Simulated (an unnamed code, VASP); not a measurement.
PbS: VASP beside the unnamed code

```
CELL_PARAMETERS angstrom
0.00000 2.92256 2.92256
2.92256 0.00000 2.92256
2.92256 2.92256 0.00000
ATOMIC_POSITIONS crystal
Pb 0.00000 0.00000 0.00000
S 0.50000 0.50000 0.50000
```

Alike in both runs: functional LDA; k mesh 8 × 8 × 8; occupations fermi-dirac, width 0.02 eV; no spin polarisation.

The unnamed code relaxed the structure, and its values are those at the end. VASP's run is a single point on that final structure, the one shown.

|  | VASP | unnamed code |
| --- | --- | --- |
| version | VASP 6.6.1 | unnamed code |
| potentials or method | VASP PAW LDA potentials, release 64 (Pb_d, S), cutoff 520 eV | PAW plane waves |
| valence electrons in the cell | 20 | 20 |

```csv
,VASP,unnamed code,unnamed code less VASP
pressure (GPa),0.0,0.0,-0.03
```

LDA's correlation is that of Perdew and Zunger in VASP and of Perdew and Wang (1992) in the unnamed code.

Spin-orbit coupling is off throughout.

How long it took:

|  | VASP | unnamed code |
| --- | --- | --- |
| wall time | not given | 4 s |
| run on | 1 core | 2 threads |
| processor | Intel Xeon Platinum 8488C (Sapphire Rapids) | Intel Xeon 6975P-C (Granite Rapids) |
| launch command | `mpirun -np 1 vasp_std > vasp.out` | `dft run input.yaml --threads 2 --pin off --max-ram 5120MiB --backend cpu --events-out ev --progress --plain --runs-dir out` |

Each run was timed once on a shared host, so it is rough. The unnamed code's time covers its whole relaxation, of 5 steps. The unnamed code was a development build. These times show the scale of the cost.
